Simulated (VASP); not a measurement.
Wanted: the native input for a VASP 6.6.1 run.

```
Task                   : relaxation of cell and atoms
Functional             : PBE
Potentials or basis    : VASP PAW PBE potentials, release 64 (Al, O)
Cutoff                 : 600 eV
k mesh                 : 5 × 5 × 5
Occupations            : gaussian, width 0.2 eV
Spin                   : no spin polarisation
Dipole correction      : no
Further INCAR settings : ALGO = Normal; EDIFF = 1e-07; IBRION = 2; EDIFFG = -0.08; NSW = 36; ISIF = 3
```

The structure of AlO6 lies in POSCAR:

```
AlO6
1.0
   -2.5500000000      2.5500000000      2.5500000000
    2.5500000000     -2.5500000000      2.5500000000
    2.5500000000      2.5500000000     -2.5500000000
Al O
1 6
Direct
    0.0000000000      0.0000000000      0.0000000000
    0.3650000000      0.0000000000      0.3650000000
    0.6350000000      0.0000000000      0.6350000000
    0.3650000000      0.3650000000      0.0000000000
    0.6350000000      0.6350000000      0.0000000000
    0.0000000000      0.6350000000      0.6350000000
    0.0000000000      0.3650000000      0.3650000000
```

The input as run:

INCAR

```
SYSTEM = AlO6
  PREC = Accurate
  ENCUT = 600
  EDIFF = 1E-7
  ISMEAR = 0
  SIGMA = 0.2
  LREAL = .FALSE.
  LASPH = .TRUE.
  NELM = 120
  ALGO = Normal
  ISIF = 3
  LWAVE = .FALSE.
  LCHARG = .FALSE.
  GGA = PE
  IBRION = 2
  NSW = 36
  EDIFFG = -0.08
  GGA_COMPAT = .FALSE.
  NELMIN = 4
```

KPOINTS

```
regular mesh
0
G
  5 5 5
  0 0 0
```

Potentials or basis: VASP PAW PBE potentials, release 64 (Al, O).

The run is started by

```sh
$ cat potpaw_PBE.64/Al/POTCAR potpaw_PBE.64/O/POTCAR > POTCAR
$ mpirun -np 1 vasp_std > vasp.out
```

It gave:

- Relaxed volume: 9.33 Å³/atom
- Relaxed cell: a = 4.395 Å, b = 4.395 Å, c = 4.395 Å, α = 109.47°, β = 109.47°, γ = 109.47°
- Space group after relaxing (to 0.1 Å): Im-3m (No. 229)
- Pressure after relaxing: -1.3 GPa
- Band gap on the k mesh: zero (an odd number of electrons rules out a gap without spin polarisation)

Caveat: an odd number of electrons without spin polarisation forces a metal; a magnetic or distorted state may lie lower.

It took 93 s on 1 thread of Intel Xeon 8481C, with other jobs on the host, peak memory 0.21 GiB.
